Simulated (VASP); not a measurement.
Input of a VASP 6.6.1 run:

INCAR

```
SYSTEM = Na2LiSCl
PREC = Accurate
ENCUT = 520
EDIFF = 1E-7
ISMEAR = -1
SIGMA = 0.112
LREAL = Auto
LASPH = .TRUE.
NELM = 100
ALGO = Normal
ISIF = 2
LWAVE = .FALSE.
LCHARG = .FALSE.
GGA = PE
IVDW = 12
ISYM = 0
NBANDS = 76
```

File KPOINTS:

```
Automatic mesh
0
Gamma
  1 1 1
  0.25 0.25 0.25
```

File POSCAR:

```
Na2LiSCl
1.0
    7.4085490000      0.0137370000      0.1666930000
    0.0137370000      7.2540610000      0.1094660000
    0.1666930000      0.1094660000      7.7222800000
Na S Li Cl
8 4 4 4
Direct
   -0.0178416741      0.9593246633      0.7056845451
    0.0984070006      0.7279679101      0.3728879951
    0.6333729938      0.7613040304      0.9724889862
    0.1380813989      0.1621228069      0.3259591548
    0.9143472698      0.3124654515      0.9843071434
    0.4655301790      0.4285250743      0.7753547465
    0.3779486460      0.9335656532      0.8855893478
    0.6411933315      0.7992585655      0.4859914328
    0.1722443940      0.2750800234      0.6284198650
    0.7455954581      0.5112255848      0.2542266839
    0.3081334176      0.7399393147      0.6203135757
    0.6927135276      0.1578451137      0.7429440309
    0.5964827752      0.2606355542      0.3614355819
    0.1246404929      0.5440054595      0.7236404534
    0.8311368046      0.3614631652      0.5395357829
    0.3903851192      0.5067450643      0.3983764093
    0.5393499155     -0.0362546792      0.2134507942
    0.8246444199      0.6599634079      0.7253123421
    1.0057517909      0.9740233687      0.0873426986
    0.3186513754      0.5179544882      0.1582521794
```

Potentials or basis: VASP PAW PBE potentials, release 64 (Na_pv, S, Li_sv, Cl).

Run with:

```sh
$ cat potpaw_PBE.64/Na_pv/POTCAR potpaw_PBE.64/S/POTCAR potpaw_PBE.64/Li_sv/POTCAR potpaw_PBE.64/Cl/POTCAR > POTCAR
$ mpirun -np 1 vasp_std > vasp.out
```

Estimate the largest force.

2.673 eV/Å.

Estimate the dispersion energy per atom.

-0.231 eV.

Forces on the atoms (eV/Å):
```
Na   0.679  0.681  0.419
Na  -0.701 -0.342 -1.097
Na   0.920 -0.417  0.906
Na   0.374  0.241 -0.411
Na  -0.347 -0.003 -0.084
Na  -0.020 -0.276  0.240
Na  -0.780  1.293 -0.097
Na  -0.192  0.304 -0.208
S    0.080 -0.400 -0.258
S    0.580 -0.339  0.973
S    0.979  0.621  0.067
S   -0.621 -0.295 -0.652
Li  -0.062 -1.197 -0.331
Li  -0.839  0.031  0.355
Li   0.680  0.327  0.372
Li   0.467  0.360  2.077
Cl  -0.721  1.200  0.165
Cl   0.313 -1.212 -0.131
Cl   0.433 -0.310  0.057
Cl  -1.224 -0.268 -2.361
```

Caveat: the k points lie up to 0.87 Å⁻¹ apart, too coarse for converged energies, forces and pressures; the atoms stand as in a frame of molecular dynamics.

The PBE+D3(BJ) single point behind this (20 atoms in its input) took 51 s of wall time on one MPI rank of AMD EPYC 9R45 (Zen 5). The host was shared, so the time is rough.
